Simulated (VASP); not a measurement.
Au: single point with r2SCAN

The system is Au.

```
Au
1.0
     0.00000    2.04000    2.04000
     2.04000    0.00000    2.04000
     2.04000    2.04000    0.00000
Au
1
Direct
  0.00000 0.00000 0.00000
```

```yaml
Program: VASP 6.6.1
Task: single point
Functional: r2SCAN
Potentials_or_basis: VASP PAW PBE potentials, release 64 (Au)
Cutoff: 550 eV
k_mesh: 8 × 8 × 8
Occupations: gaussian, width 0.05 eV
Spin: non-collinear spin, zero start, spin-orbit coupling
Starting_moments: "[[0.0, 0.0, 0.0]] μB"
Dipole_correction: no
Further_INCAR_settings: ALGO = Normal; EDIFF = 1e-06; NBANDS = 22
```

```json
{
  "Pressure": "5.7 GPa",
  "Net moment": "0.00 μB per cell",
  "Valence electrons inside the program's atomic spheres": "Au 9.69"
}
```

Moments on the atoms (μB; x, y, z):
```
Au  0.00 0.00 0.00
```

Run time: 100 s on 1 thread of Intel(R) Xeon(R) Processor (Emerald Rapids) (shared host), peak memory 0.23 GiB.

Caveat: the cell stands under pressure; the PAW data sets were made with another functional, which shifts forces and pressure a little.
